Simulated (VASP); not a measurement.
# SiNi (Pmmn) in VASP: relaxation of cell and atoms with LDA

Aim: the relaxation of cell and atoms of SiNi with LDA.

Program: VASP 6.6.1. These are calculated values, not measurements. Logs are shortened: lines on timing, memory, paths and dates and some standing lists are left out, and cuts for length are marked.

### 1 The cell of the first run

Symmetry: Pmmn, No. 59, orthorhombic system. The conventional cell has a = 2.943 Å, b = 3.280 Å, c = 4.677 Å, α = 90.00°, β = 90.00°, γ = 90.00°. Within 3.1 Å of Ni (site symmetry mm2) lie 6 Si at 2.34 to 2.37 Å and 6 Ni at 2.65 to 2.94 Å. Si (site symmetry mm2) has 6 Ni at 2.34 to 2.37 Å and 6 Si at 2.65 to 2.94 Å within 3.1 Å.

### 2 Relaxation of cell and atoms, LDA, collinear spin, ferromagnetic start

Input file INCAR:

```
PREC = Accurate
ENCUT = 600
EDIFF = 1E-6
ISMEAR = -1
SIGMA = 0.05
LREAL = False
LASPH = True
NELM = 150
ALGO = Normal
ISIF = 3
LWAVE = False
LCHARG = False
ISPIN = 2
MAGMOM = 1 1 0 0
LORBIT = 11
LMAXMIX = 4
GGA = CA
IBRION = 2
NSW = 60
EDIFFG = -0.01
```

Input file KPOINTS:

```
regular mesh
0
Gamma
  9 8 6
```

Input file POSCAR:

```
SiNi
1.0
    2.9427706600      0.0000000000      0.0000000000
    0.0000000000      3.2803255400      0.0000000000
    0.0000000000      0.0000000000      4.6774467600
Ni Si
2 2
Direct
    0.5000000000      0.5000000000      0.3424955900
    0.0000000000      0.0000000000      0.6575044100
    0.5000000000      0.5000000000      0.8431431600
    0.0000000000      0.0000000000      0.1568568400
```

Potentials or basis: VASP PAW LDA potentials, release 64 (Ni, Si).

On the command line:

```
$ cat potpaw_LDA.64/Ni/POTCAR potpaw_LDA.64/Si/POTCAR > POTCAR
$ mpirun -np 1 vasp_std > vasp.out
```

OUTCAR:

```text
PREC = Accurate
   ENCUT = 600
   EDIFF = 1E-6
   ISMEAR = -1
   LREAL = False
   LASPH = True
   NELM = 150
   ISIF = 3
   ISPIN = 2
   LORBIT = 11
   GGA = CA
   IBRION = 2
   NSW = 60
   EDIFFG = -0.01

 ion  position               nearest neighbor table
   1  0.500  0.500  0.342-   3 2.34   3 2.34   4 2.37   4 2.37   4 2.37   4 2.37   2 2.65   2 2.65
                             2 2.65   2 2.65
   2  0.000  0.000  0.658-   4 2.34   4 2.34   3 2.37   3 2.37   3 2.37   3 2.37   1 2.65   1 2.65
                             1 2.65   1 2.65
   3  0.500  0.500  0.843-   1 2.34   1 2.34   2 2.37   2 2.37   2 2.37   2 2.37   4 2.65   4 2.65
                             4 2.65   4 2.65
   4  0.000  0.000  0.157-   2 2.34   2 2.34   1 2.37   1 2.37   1 2.37   1 2.37   3 2.65   3 2.65
                             3 2.65   3 2.65

  LATTYP: Found a simple orthorhombic cell.
 ALAT       =     2.9427706600
 B/A-ratio  =     1.1147064855
 C/A-ratio  =     1.5894703667

  Lattice vectors:

 A1 = (   2.9427706600,   0.0000000000,   0.0000000000)
 A2 = (   0.0000000000,   3.2803255400,   0.0000000000)
 A3 = (   0.0000000000,   0.0000000000,   4.6774467600)

Analysis of symmetry for initial positions (statically):
=====================================================================
 Subroutine PRICEL returns:
 Original cell was already a primitive cell.

 Routine SETGRP: Setting up the symmetry group for a
 simple orthorhombic supercell.

 Subroutine GETGRP returns: Found  8 space group operations
 (whereof  4 operations were pure point group operations)
 out of a pool of  8 trial point group operations.

The static configuration has the point symmetry C_2v.
 The point group associated with its full space group is D_2h.

Analysis of symmetry for dynamics (positions and initial velocities):
=====================================================================
 Subroutine PRICEL returns:
 Original cell was already a primitive cell.

 Routine SETGRP: Setting up the symmetry group for a
 simple orthorhombic supercell.

 Subroutine GETGRP returns: Found  8 space group operations
 (whereof  4 operations were pure point group operations)
 out of a pool of  8 trial point group operations.

The dynamic configuration has the point symmetry C_2v.
 The point group associated with its full space group is D_2h.

Analysis of structural, dynamic, and magnetic symmetry:
=====================================================================
 Subroutine PRICEL returns:
 Original cell was already a primitive cell.

 Routine SETGRP: Setting up the symmetry group for a
 simple orthorhombic supercell.

 Subroutine GETGRP returns: Found  8 space group operations
 (whereof  4 operations were pure point group operations)
 out of a pool of  8 trial point group operations.

The overall configuration has the point symmetry C_2v.
 The point group associated with its full space group is D_2h.

 Subroutine INISYM returns: Found  8 space group operations
 (whereof  4 operations are pure point group operations),
 and found     1 'primitive' translations

----------------------------------------------------------------------------------------

                                     Primitive cell

  volume of cell :      45.1525

  direct lattice vectors                    reciprocal lattice vectors
     2.942770660  0.000000000  0.000000000     0.339815812  0.000000000  0.000000000
     0.000000000  3.280325540  0.000000000     0.000000000  0.304847793  0.000000000
     0.000000000  0.000000000  4.677446760     0.000000000  0.000000000  0.213791851

  length of vectors
     2.942770660  3.280325540  4.677446760     0.339815812  0.304847793  0.213791851

  position of ions in fractional coordinates (direct lattice)
     0.500000000  0.500000000  0.342495590
     0.000000000  0.000000000  0.657504410
     0.500000000  0.500000000  0.843143160
     0.000000000  0.000000000  0.156856840

  ion indices of the primitive-cell ions
   primitive index   ion index
                 1           1
                 2           2
                 3           3
                 4           4

[... 28 lines left out ...]
  0.000000  0.000000  0.000000      1.000000
  0.111111  0.000000  0.000000      2.000000
  0.222222  0.000000  0.000000      2.000000
  0.333333  0.000000  0.000000      2.000000
  0.444444  0.000000  0.000000      2.000000
  0.000000  0.125000  0.000000      2.000000
[... 16 lines left out ...]
  0.222222  0.500000  0.000000      2.000000
  0.333333  0.500000  0.000000      2.000000
 [... further k-points ...]
   k-points           NKPTS =    100   k-points in BZ     NKDIM =    100   number of bands    NBANDS=     19
   number of dos      NEDOS =    301   number of ions     NIONS =      4
   total plane-waves  NPLWV =  26880
   dimension x,y,z NGX =    24 NGY =   28 NGZ =   40
   dimension x,y,z NGXF=    48 NGYF=   56 NGZF=   80
   ions per type =               2   2
   NGX,Y,Z   is equivalent  to a cutoff of  13.56, 14.19, 14.22 a.u.
   NGXF,Y,Z  is equivalent  to a cutoff of  27.12, 28.38, 28.43 a.u.
 SYSTEM =  unknown system
   PREC   = accura    normal or accurate (medium, high low for compatibility)
   ISTART =      0    job   : 0-new  1-cont  2-samecut
   ICHARG =      2    charge: 1-file 2-atom 10-const
   ISPIN  =      2    spin polarized calculation?
   LNONCOLLINEAR =      F non collinear calculations
   LSORBIT =      F    spin-orbit coupling
   LASPH  =      T    aspherical Exc in radial PAW
   ENCUT  =  600.0 eV  44.10 Ry    6.64 a.u.   5.88  6.55  9.34*2*pi/ulx,y,z
   NELM   =    150;   NELMIN=  2; NELMDL= -5     # of ELM steps
   EDIFF  = 0.1E-05   stopping-criterion for ELM
   LREAL  =      F    real-space projection
   EDIFFG = -.1E-01   stopping-criterion for IOM
   NSW    =     60    number of steps for IOM
   IBRION =      2    ionic relax: 0-MD 1-quasi-New 2-CG
   NFREE  =      1    steps in history (QN), initial steepest desc. (CG)
   ISIF   =      3    stress and relaxation
   ISYM   =      2    0-nonsym 1-usesym 2-fastsym
   POTIM  = 0.5000    time-step for ionic-motion
   TEBEG  =    0.0;   TEEND  =   0.0 temperature during run
   PSTRESS=    0.0 pullay stress
   NELECT =      28.0000    total number of electrons
   NUPDOWN=      -1.0000    fix difference up-down
   EMIN   =  10.00;   EMAX   =-10.00  energy-range for DOS
   EFERMI =   0.00;   METHOD = LEGACY
   ISMEAR =    -1;   SIGMA  =   0.05  broadening in eV -4-tet -1-fermi 0-gaus
   EFERMI_NEDOS =   21; number of points for ismear=-14 and -15
   IALGO  =     38    algorithm
   IMIX   =      4    mixing-type and parameters
     AMIX     =   0.40;   BMIX     =  1.00
     AMIX_MAG =   1.60;   BMIX_MAG =  1.00
  volume/ion in A,a.u.               =      11.29        76.18
  Fermi-wavevector in a.u.,A,eV,Ry     =   1.396047  2.638147 26.517045  1.948948
  Thomas-Fermi vector in A             =   2.519440
   LORBIT       =     11    0 simple, 1 ext, 2 COOP (PROOUT), +10 PAW based schemes
   GGA     = CA    functional components
   LHFCALC =     F    Hartree Fock is set to
   AEXX    =    0.0000 exact exchange contribution
   IVDW    =     0    specifies the selected vdW correction
   LEPSILON=     F    determine dielectric tensor
   LRPA    =     F    only Hartree local field effects (RPA)
 conjugate gradient relaxation of ions
 spin polarized calculation
  energy-cutoff  :      600.00
  volume of cell :       45.15
 maximum number of plane-waves:      1531
 NGX is ok and might be reduce to    24

--------------------------------------- Ionic step        1  -------------------------------------------

 number of electron      27.9999999 magnetization      -0.0000426

 number of electron      27.9999999 magnetization       0.0000082

 Free energy of the ion-electron system (eV)
  ---------------------------------------------------
  ext. energy  EPLUGINS =         0.00000000
  ---------------------------------------------------
  free energy    TOTEN  =       -27.30812540 eV

  energy without entropy =      -27.29988798  energy(sigma->0) =      -27.30400669

------------------------ aborting loop because EDIFF is reached ----------------------------------------

  FORCE on cell =-STRESS in cart. coord.  units (eV):
  Direction    XX          YY          ZZ          XY          YZ          ZX
  --------------------------------------------------------------------------------------
  -------------------------------------------------------------------------------------
  Total       -0.9856019     -1.1095187     -1.8036093      0.0000000      0.0000000      0.0000000
  in kB      -34.9727589    -39.3697797    -63.9986545      0.0000000      0.0000000      0.0000000
  external PRESSURE =     -46.1137310 kB  Pullay stress =       0.0000000 kB
[... 99 lines left out ...]
  FREE ENERGIE OF THE ION-ELECTRON SYSTEM (eV)
  ---------------------------------------------------
  free  energy   TOTEN  =       -27.3252755813 eV

  energy  without entropy=      -27.3175342705  energy(sigma->0) =      -27.32140493

[... ionic steps 4 to 8 ...]

--------------------------------------- Ionic step        9  -------------------------------------------

 number of electron      28.0000003 magnetization      -0.0000002

 number of electron      28.0000003 magnetization       0.0000001
[... 77 lines left out ...]
 number of electron      28.0000004 magnetization      -0.0000000

 number of electron      28.0000004 magnetization       0.0000000

 Free energy of the ion-electron system (eV)
  ---------------------------------------------------
  ext. energy  EPLUGINS =         0.00000000
  ---------------------------------------------------
  free energy    TOTEN  =       -27.32602939 eV

  energy without entropy =      -27.31848210  energy(sigma->0) =      -27.32225575

 E-fermi :  11.9645     XC(G=0): -12.9152

 val. band max:       11.9113084093   @ k =   0.4444   0.3750   0.5000
 cond. band min:      11.9897291266   @ k =   0.4444   0.5000   0.3333
 fundamental gap:      0.0784207173
 Fermi energy:        11.9644978224

 spin component 1

 k-point     1 :       0.0000    0.0000    0.0000
  band No.  band energies     occupation
      1      -2.3042      1.00000
      2       3.5382      1.00000
      3       5.1807      1.00000
      4       7.4817      1.00000
      5       8.0272      1.00000
      6       8.8170      1.00000
[... 517 lines left out ...]
     18      13.7589      0.00000
     19      17.1262      0.00000

 [... further k-points ...]

 spin component 2

 k-point     1 :       0.0000    0.0000    0.0000
  band No.  band energies     occupation
      1      -2.3042      1.00000
      2       3.5382      1.00000
      3       5.1807      1.00000
      4       7.4817      1.00000
      5       8.0272      1.00000
      6       8.8170      1.00000
[... 550 lines left out ...]
  FREE ENERGIE OF THE ION-ELECTRON SYSTEM (eV)
  ---------------------------------------------------
  free  energy   TOTEN  =       -27.3260293895 eV

  energy  without entropy=      -27.3184821036  energy(sigma->0) =      -27.32225575

 reached required accuracy - stopping structural energy minimisation

 total charge

# of ion       s       p       d       tot
------------------------------------------
    1        0.501   0.653   8.513   9.668
    2        0.501   0.653   8.513   9.668
    3        0.755   0.889   0.000   1.644
    4        0.755   0.889   0.000   1.644
--------------------------------------------------
tot          2.513   3.084  17.026  22.623

 magnetization (x)

# of ion       s       p       d       tot
------------------------------------------
    1        0.000  -0.000   0.000   0.000
    2        0.000  -0.000   0.000   0.000
    3       -0.000  -0.000   0.000  -0.000
    4       -0.000  -0.000   0.000  -0.000
--------------------------------------------------
tot          0.000  -0.000   0.000   0.000
```

It took 5.6 min on 1 thread of Intel Xeon 6975P-C (Granite Rapids), shared host; peak memory 0.28 GiB.

Results:

```yaml
Free_energy: -27.3260 eV
Relaxed_volume: 11.05 Å³/atom
Relaxed_cell: a = 2.927 Å, b = 3.262 Å, c = 4.628 Å, α = 90.00°, β = 90.00°, γ = 90.00°
Space_group_after_relaxing_to_0.1_Å: Pmmn (No. 59)
Energy_gained_by_relaxing: 4.5 meV/atom
Ionic_steps: 11
Pressure_after_relaxing: 0.0 GPa
Largest_force_after_relaxing: 0.004 eV/Å
Band_gap_on_the_k_mesh: zero (filled and empty bands overlap)
Net_moment: 0.00 μB per cell
Valence_electrons_inside_the_program's_atomic_spheres: Ni 9.67; Si 1.64
```

Forces in eV/Å, atoms in the order of the input:
```
Ni   0.000  0.000 -0.004
Ni   0.000  0.000  0.004
Si   0.000  0.000  0.002
Si   0.000  0.000 -0.002
```

Stress tensor (GPa, compression positive):
```
-0.06  0.00  0.00
 0.00  0.10  0.00
 0.00  0.00 -0.06
```

Step by step:
```tsv
step	energy change (eV)	largest force (eV/Å)	pressure (GPa)	volume (Å³)
1	0.0000	0.2395	-4.61	45.15
2	0.0052	0.1281	6.09	43.06
3	-0.0172	0.1013	0.16	44.16
4	-0.0172	0.0983	0.21	44.14
5	-0.0179	0.0071	0.13	44.18
6	-0.0179	0.0036	0.09	44.19
7	-0.0179	0.0011	0.36	44.19
8	-0.0177	0.0158	-0.59	44.33
9	-0.0179	0.0050	-0.08	44.22
10	-0.0179	0.0048	-0.13	44.21
11	-0.0179	0.0041	-0.01	44.20
```

Final structure:
```
Ni Si
1.0
     2.92740    0.00000    0.00000
     0.00000    3.26245    0.00000
     0.00000    0.00000    4.62803
Ni Si
2 2
Direct
  0.50000 0.50000 0.34317
  0.00000 0.00000 0.65683
  0.50000 0.50000 0.84092
  0.00000 0.00000 0.15908
```

Caveat: the moments typed at the start vanished in this run.

The gap in the log of VASP goes by the Fermi energy; the results here count the filled bands.